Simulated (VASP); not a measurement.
# Na (P6_3/mmc) in VASP: notebook

Na is run at these levels: PBE; tasks: relaxation of shape and atoms at fixed volume.

All numbers are computed with VASP 6.6.1; they aren't measurements. Logs are shortened: lines on timing, memory, paths and dates and some standing lists are left out, and cuts for length are marked.

## (1) The cell of the first run

It takes space group P6_3/mmc (No. 194, hexagonal). The conventional cell has a = 3.319 Å, b = 3.319 Å, c = 10.559 Å, α = 90.00°, β = 90.00°, γ = 120.00°. Within 4.3 Å of Na (site symmetry -3m) lie 12 Na at 3.26 to 3.32 Å. Na (site symmetry -6m2) has 12 Na at 3.26 to 3.32 Å within 4.3 Å.

This isn't the form of Na at room conditions, which is bcc.

## (2) Relaxation of shape and atoms at fixed volume, PBE

Contents of INCAR:

```
PREC = Accurate
ENCUT = 600
EDIFF = 1E-6
ISMEAR = -1
SIGMA = 0.1
LREAL = False
LASPH = True
NELM = 100
ALGO = Normal
ISIF = 4
LWAVE = False
LCHARG = False
GGA = PE
IBRION = 2
NSW = 50
EDIFFG = -0.005
```

Contents of KPOINTS:

```
regular mesh
0
Gamma
  8 8 5
```

Contents of POSCAR:

```
Na
1.0
    3.3192496190      0.0000000000      0.0000000000
   -1.6596248095      2.8745544915      0.0000000000
    0.0000000000      0.0000000000     10.5589845368
Na
4
Direct
    0.0000000000      0.0000000000      0.0000000000
    0.0000000000      0.0000000000      0.5000000000
    0.3333333333      0.6666666667      0.2500000000
    0.6666666667      0.3333333333      0.7500000000
```

Potentials or basis: VASP PAW PBE potentials, release 64 (Na_pv).

Launch:

```sh
$ cat potpaw_PBE.64/Na_pv/POTCAR > POTCAR
$ mpirun -np 1 vasp_std > vasp.out
```

OUTCAR:

```text
PREC = Accurate
   ENCUT = 600
   EDIFF = 1E-6
   ISMEAR = -1
   LREAL = False
   LASPH = True
   NELM = 100
   ISIF = 4
   GGA = PE
   IBRION = 2
   NSW = 50
   EDIFFG = -0.005

 ion  position               nearest neighbor table
   1  0.000  0.000  0.000-
   2  0.000  0.000  0.500-
   3  0.333  0.667  0.250-
   4  0.667  0.333  0.750-

  LATTYP: Found a hexagonal cell.
 ALAT       =     3.3192496190
 C/A-ratio  =     3.1811360243

  Lattice vectors:

 A1 = (   3.3192496190,   0.0000000000,   0.0000000000)
 A2 = (  -1.6596248095,   2.8745544915,   0.0000000000)
 A3 = (   0.0000000000,   0.0000000000,  10.5589845368)

Analysis of symmetry for initial positions (statically):
=====================================================================
 Subroutine PRICEL returns:
 Original cell was already a primitive cell.

 Routine SETGRP: Setting up the symmetry group for a
 hexagonal supercell.

 Subroutine GETGRP returns: Found 24 space group operations
 (whereof 12 operations were pure point group operations)
 out of a pool of 24 trial point group operations.

The static configuration has the point symmetry D_3d.
 The point group associated with its full space group is D_6h.

Analysis of symmetry for dynamics (positions and initial velocities):
=====================================================================
 Subroutine PRICEL returns:
 Original cell was already a primitive cell.

 Routine SETGRP: Setting up the symmetry group for a
 hexagonal supercell.

 Subroutine GETGRP returns: Found 24 space group operations
 (whereof 12 operations were pure point group operations)
 out of a pool of 24 trial point group operations.

The dynamic configuration has the point symmetry D_3d.
 The point group associated with its full space group is D_6h.

 Subroutine INISYM returns: Found 24 space group operations
 (whereof 12 operations are pure point group operations),
 and found     1 'primitive' translations

----------------------------------------------------------------------------------------

                                     Primitive cell

  volume of cell :     100.7471

  direct lattice vectors                    reciprocal lattice vectors
     3.319249619  0.000000000  0.000000000     0.301272912  0.173939997  0.000000000
    -1.659624809  2.874554492  0.000000000     0.000000000  0.347879994  0.000000000
     0.000000000  0.000000000 10.558984537     0.000000000  0.000000000  0.094706077

  length of vectors
     3.319249619  3.319249619 10.558984537     0.347879994  0.347879994  0.094706077

  position of ions in fractional coordinates (direct lattice)
     0.000000000  0.000000000  0.000000000
     0.000000000  0.000000000  0.500000000
     0.333333333  0.666666667  0.250000000
     0.666666667  0.333333333  0.750000000

  ion indices of the primitive-cell ions
   primitive index   ion index
                 1           1
                 2           2
                 3           3
                 4           4

----------------------------------------------------------------------------------------

 KPOINTS: regular mesh

Automatic generation of k-mesh.
 Grid dimensions read from file:
 generate k-points for:    8    8    5

 Generating k-lattice:

  Cartesian coordinates                     Fractional coordinates (reciprocal lattice)
     0.037659114  0.021742500  0.000000000     0.125000000 -0.000000000  0.000000000
     0.000000000  0.043484999  0.000000000     0.000000000  0.125000000  0.000000000
     0.000000000  0.000000000  0.018941215     0.000000000  0.000000000  0.200000000

  Length of vectors
     0.043484999  0.043484999  0.018941215

  Shift w.r.t. Gamma in fractional coordinates (k-lattice)
     0.000000000  0.000000000  0.000000000

 Subroutine IBZKPT returns following result:
 ===========================================

 Found     30 irreducible k-points:

 Following reciprocal coordinates:
            Coordinates               Weight
  0.000000  0.000000  0.000000      1.000000
  0.125000 -0.000000  0.000000      6.000000
  0.250000 -0.000000  0.000000      6.000000
  0.375000  0.000000  0.000000      6.000000
  0.500000 -0.000000  0.000000      3.000000
  0.125000  0.125000  0.000000      6.000000
[... 16 lines left out ...]
  0.250000 -0.000000  0.400000     12.000000
  0.375000  0.000000  0.400000     12.000000
 [... further k-points ...]
   k-points           NKPTS =     30   k-points in BZ     NKDIM =     30   number of bands    NBANDS=     18
   number of dos      NEDOS =    301   number of ions     NIONS =      4
   total plane-waves  NPLWV =  65856
   dimension x,y,z NGX =    28 NGY =   28 NGZ =   84
   dimension x,y,z NGXF=    56 NGYF=   56 NGZF=  168
   ions per type =               4
   NGX,Y,Z   is equivalent  to a cutoff of  14.02, 14.02, 13.23 a.u.
   NGXF,Y,Z  is equivalent  to a cutoff of  28.05, 28.05, 26.45 a.u.
 SYSTEM =  unknown system
   PREC   = accura    normal or accurate (medium, high low for compatibility)
   ISTART =      0    job   : 0-new  1-cont  2-samecut
   ICHARG =      2    charge: 1-file 2-atom 10-const
   ISPIN  =      1    spin polarized calculation?
   LNONCOLLINEAR =      F non collinear calculations
   LSORBIT =      F    spin-orbit coupling
   LASPH  =      T    aspherical Exc in radial PAW
   ENCUT  =  600.0 eV  44.10 Ry    6.64 a.u.   6.63  6.63 21.09*2*pi/ulx,y,z
   NELM   =    100;   NELMIN=  2; NELMDL= -5     # of ELM steps
   EDIFF  = 0.1E-05   stopping-criterion for ELM
   LREAL  =      F    real-space projection
   EDIFFG = -.5E-02   stopping-criterion for IOM
   NSW    =     50    number of steps for IOM
   IBRION =      2    ionic relax: 0-MD 1-quasi-New 2-CG
   NFREE  =      1    steps in history (QN), initial steepest desc. (CG)
   ISIF   =      4    stress and relaxation
   ISYM   =      2    0-nonsym 1-usesym 2-fastsym
   POTIM  = 0.5000    time-step for ionic-motion
   TEBEG  =    0.0;   TEEND  =   0.0 temperature during run
   PSTRESS=    0.0 pullay stress
   NELECT =      28.0000    total number of electrons
   NUPDOWN=      -1.0000    fix difference up-down
   EMIN   =  10.00;   EMAX   =-10.00  energy-range for DOS
   EFERMI =   0.00;   METHOD = LEGACY
   ISMEAR =    -1;   SIGMA  =   0.10  broadening in eV -4-tet -1-fermi 0-gaus
   EFERMI_NEDOS =   21; number of points for ismear=-14 and -15
   IALGO  =     38    algorithm
   IMIX   =      4    mixing-type and parameters
     AMIX     =   0.40;   BMIX     =  1.00
     AMIX_MAG =   1.60;   BMIX_MAG =  1.00
  volume/ion in A,a.u.               =      25.19       169.97
  Fermi-wavevector in a.u.,A,eV,Ry     =   1.068358  2.018903 15.529526  1.141388
  Thomas-Fermi vector in A             =   2.204003
   LORBIT       =      0    0 simple, 1 ext, 2 COOP (PROOUT), +10 PAW based schemes
   GGA     = PE    functional components
   LHFCALC =     F    Hartree Fock is set to
   AEXX    =    0.0000 exact exchange contribution
   IVDW    =     0    specifies the selected vdW correction
   LEPSILON=     F    determine dielectric tensor
   LRPA    =     F    only Hartree local field effects (RPA)
 conjugate gradient relaxation of ions
 non-spin polarized calculation
  energy-cutoff  :      600.00
  volume of cell :      100.75
 maximum number of plane-waves:      3414
 NGX is ok and might be reduce to    28

--------------------------------------- Ionic step        1  -------------------------------------------

 number of electron      27.9999985 magnetization

 Free energy of the ion-electron system (eV)
  ---------------------------------------------------
  ext. energy  EPLUGINS =         0.00000000
  ---------------------------------------------------
  free energy    TOTEN  =        -4.60310335 eV

  energy without entropy =       -4.55941543  energy(sigma->0) =       -4.58125939

------------------------ aborting loop because EDIFF is reached ----------------------------------------

  FORCE on cell =-STRESS in cart. coord.  units (eV):
  Direction    XX          YY          ZZ          XY          YZ          ZX
  --------------------------------------------------------------------------------------
  -------------------------------------------------------------------------------------
  Total        3.8418588      3.8418588      3.8798436      0.0000000      0.0000000      0.0000000
  in kB       61.0969271     61.0969271     61.7009975      0.0000000      0.0000000      0.0000000
  external PRESSURE =      61.2982839 kB  Pullay stress =       0.0000000 kB
[... 61 lines left out ...]
  energy  without entropy=       -4.5593737695  energy(sigma->0) =       -4.58124379

--------------------------------------- Ionic step        3  -------------------------------------------

 number of electron      27.9999986 magnetization

 Free energy of the ion-electron system (eV)
  ---------------------------------------------------
  ext. energy  EPLUGINS =         0.00000000
  ---------------------------------------------------
  free energy    TOTEN  =        -4.60313053 eV

  energy without entropy =       -4.55923036  energy(sigma->0) =       -4.58118044

 E-fermi :   1.6946     XC(G=0):  -7.6075

 val. band max:        1.6852092210   @ k =   0.3750   0.1250   0.4000
 cond. band min:       1.7752051451   @ k =   0.2500   0.2500   0.2000
 fundamental gap:      0.0899959242
 Fermi energy:         1.6945972211

 k-point     1 :       0.0000    0.0000    0.0000
  band No.  band energies     occupation
      1     -23.1468      2.00000
      2     -23.0788      2.00000
      3     -23.0787      2.00000
      4     -23.0280      2.00000
      5     -23.0280      2.00000
      6     -23.0186      2.00000
[... 10 lines left out ...]
     17       3.2664      0.00000
     18       8.9712      0.00000
[... 466 lines left out ...]
      2     -23.1167      2.00000
      3     -23.1121      2.00000
      4     -23.1040      2.00000
      5     -23.0710      2.00000
      6     -23.0606      2.00000
[... 10 lines left out ...]
     17       4.7216      0.00000
     18       4.9593      0.00000

 [... further k-points ...]

------------------------ aborting loop because EDIFF is reached ----------------------------------------

  FORCE on cell =-STRESS in cart. coord.  units (eV):
  Direction    XX          YY          ZZ          XY          YZ          ZX
  --------------------------------------------------------------------------------------
  -------------------------------------------------------------------------------------
  Total        3.8533391      3.8533391      3.8605349      0.0000000      0.0000000      0.0000000
  in kB       61.2794972     61.2794972     61.3939330      0.0000000      0.0000000      0.0000000
  external PRESSURE =      61.3176425 kB  Pullay stress =       0.0000000 kB
[... 19 lines left out ...]
  FREE ENERGIE OF THE ION-ELECTRON SYSTEM (eV)
  ---------------------------------------------------
  free  energy   TOTEN  =        -4.6031305318 eV

  energy  without entropy=       -4.5592303573  energy(sigma->0) =       -4.58118044

 reached required accuracy - stopping structural energy minimisation
```

It took 73 s on 1 thread of Intel Xeon Platinum 8488C (Sapphire Rapids), shared host; peak memory 0.25 GiB.

What came out:

```
Free energy               : -4.6031 eV
Energy gained by relaxing : 0.0 meV/atom
Ionic steps               : 3
Pressure after relaxing   : 6.1 GPa
Band gap on the k mesh    : zero (bands 14 and 15 overlap by 4.04 eV)
```

Final structure:
```
Na
1.0
     3.31722    0.00000    0.00000
    -1.65861    2.87280    0.00000
     0.00000    0.00000   10.57189
Na
4
Cartesian
  -1.6586 2.8728 0.0000
  -1.6586 2.8728 5.2859
  0.0000 1.9152 2.6430
  1.6586 0.9576 7.9289
```

Levels at points of the mesh, in eV from the Fermi level:
```tsv
k point	band 10	band 11	band 12	band 13	band 14	band 15	band 16	band 17	band 18
(0.00, 0.00, 0.00)	-24.70	-24.70	-24.70	-4.17	-2.78	-2.78	0.80	1.57	7.28
(0.50, 0.00, 0.00)	-24.73	-24.72	-24.72	0.24	0.40	1.27	1.49	1.86	2.04
```

## (3) Relaxation of shape and atoms at fixed volume, PBE

This run uses another cell than the first one, of 28.89 Å³/atom.

Contents of INCAR:

```
PREC = Accurate
ENCUT = 600
EDIFF = 1E-7
ISMEAR = -1
SIGMA = 0.1
LREAL = F
LASPH = T
NELM = 60
ALGO = Normal
ISIF = 4
LWAVE = F
LCHARG = F
GGA = PE
IBRION = 2
NSW = 50
EDIFFG = -0.005
```

KPOINTS is that of step 2.

Contents of POSCAR:

```
Na
1.0
    3.4745759617      0.0000000000      0.0000000000
   -1.7372879809      3.0090710502      0.0000000000
    0.0000000000      0.0000000000     11.0530987613
Na
4
Direct
    0.0000000000      0.0000000000      0.0000000000
    0.0000000000      0.0000000000      0.5000000000
    0.3333333333      0.6666666667      0.2500000000
    0.6666666667      0.3333333333      0.7500000000
```

Potentials or basis: VASP PAW PBE potentials, release 64 (Na_pv).

Launch:

```sh
$ cat potpaw_PBE.64/Na_pv/POTCAR > POTCAR
$ mpirun -np 1 vasp_std > vasp.out
```

Run time: 2 min. Hardware: 1 thread of Intel Xeon Platinum 8488C (Sapphire Rapids), shared host; peak memory 0.27 GiB.

It converged, with:

| Property | Result |
| --- | --- |
| Free energy | -5.0165 eV |
| Energy gained by relaxing | 0.0 meV/atom |
| Ionic steps | 3 |
| Pressure after relaxing | 3.1 GPa |
| Band gap on the k mesh | zero (bands 14 and 15 overlap by 3.75 eV) |

Final structure:
```
Na
1.0
     3.47237    0.00000    0.00000
    -1.73619    3.00716    0.00000
     0.00000    0.00000   11.06713
Na
4
Direct
  0.00000 0.00000 0.00000
  0.00000 0.00000 0.50000
  0.33333 0.66667 0.25000
  0.66667 0.33333 0.75000
```

Levels at points of the mesh, in eV from the Fermi level:
```csv
k point,band 12,band 13,band 14,band 15,band 16,band 17
"(0.00, 0.00, 0.00)",-24.73,-3.82,-2.55,-2.55,0.75,1.41
"(0.50, 0.00, 0.00)",-24.74,0.24,0.36,1.19,1.35,1.72
```

The gap in the log of VASP goes by the Fermi energy; the results here count the filled bands.